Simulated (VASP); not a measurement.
S: single point with PBEsol

Crystal: S.

```
CELL_PARAMETERS angstrom
0.00000 2.09407 2.04421
2.09407 0.00000 2.04421
2.09407 2.09407 0.00000
ATOMIC_POSITIONS crystal
S 0.00000 0.00000 0.00000
```

This cell differs from its parent crystal: strain +0.050 along x and y, +0.025 along z.

```yaml
Program: VASP 6.6.1
Task: single point
Functional: PBEsol
Potentials_or_basis: VASP PAW PBE potentials, release 64 (S)
Cutoff: 520 eV
k_mesh: 20 × 20 × 20
Occupations: gaussian, width 0.15 eV
Spin: no spin polarisation
```

| Quantity | Value |
| --- | --- |
| Pressure | -11.9 GPa |
| Band gap on the k mesh | zero (bands 3 and 4 overlap by 4.77 eV) |

Stress tensor (GPa, compression positive):
```
-11.30   0.00   0.00
  0.00 -11.30   0.00
  0.00   0.00 -13.09
```

Levels at points of the mesh, in eV from the Fermi level:
```csv
k point,band 1,band 2,band 3,band 4,band 5,band 6,band 7,band 8
"(0.00, 0.00, 0.00)",-15.56,2.61,2.61,2.63,11.96,11.96,12.25,12.40
"(0.50, 0.00, 0.00)",-12.18,-6.42,1.41,1.67,8.98,11.11,11.58,16.41
"(0.50, 0.50, 0.00)",-10.72,-5.44,-0.91,-0.91,5.40,6.21,20.84,22.07
"(0.50, 0.00, 0.50)",-10.96,-5.61,-0.74,-0.54,5.67,6.40,20.90,21.80
```

Wall time 42 s on 1 thread of Intel(R) Xeon(R) Platinum 8259CL CPU @ 2.50GHz (Skylake/Cascade Lake), with other jobs on the host, peak memory 0.2 GiB.

Caveat: the cell differs from its parent crystal (strain +0.050 along x and y, +0.025 along z); the cell stands under tension; the PAW data sets were made with another functional, which shifts forces and pressure a little.
